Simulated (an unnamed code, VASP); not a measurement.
**CoCl3 in VASP and in the unnamed code**

```
Co Cl
1.0
     4.77900    0.00000    0.00000
     0.00000    4.77900    0.00000
     0.00000    0.00000    4.77900
Co Cl
1 3
Direct
  0.00000 0.00000 0.00000
  0.50000 0.00000 0.00000
  0.00000 0.00000 0.50000
  0.00000 0.50000 0.00000
```

Alike in both runs: task single point; functional PBE; k mesh 4 × 4 × 4; occupations gaussian, width 0.05 eV; collinear spin; Hubbard terms Co d U = 3.3 eV.

```csv
,VASP,unnamed code
version,VASP 6.6.1,unnamed code
potentials or method,"VASP PAW PBE potentials, release 64 (Co, Cl)","scalar-relativistic, plane waves, PAW"
plane-wave cutoff (eV),520,420
valence electrons in the cell,30,38
```

```tsv
	VASP	unnamed code	unnamed code less VASP
gap on the k mesh at the Fermi level (eV)	none	none	-
pressure (GPa)	-0.6	0.0	+0.63
net moment per atom (μB)	0.91	0.60	-0.318
size of the moment on the site where the two differ most (μB)	2.67	2.43	-0.237
```

The net moments are unlike, so the other rows may belong to different states. Site moments also hang on the region over which each program counts them. The programs project onto different local orbitals, so the same U acts differently, and such runs can settle in different states. A gap of «none» marks a metal or a gap that the smearing closes. VASP's potentials hold 30 valence electrons a cell and the unnamed code's 38, so a difference there can come from the potentials and not from the codes. The unnamed code's warnings: filled band counts differ across k points, reached outside group.

Cost of the runs:

- unnamed code: 35 s of wall time on 2 threads of an Arm Neoverse V2, started by `dft run input.yaml --threads 2 --pin off --max-ram 2662MiB --backend cpu --events-out ev --progress --plain --runs-dir out`.

Each time is that of a single run on a host shared with other jobs, which can slow it. A run may also have computed things that aren't shown. The unnamed code was a development build.
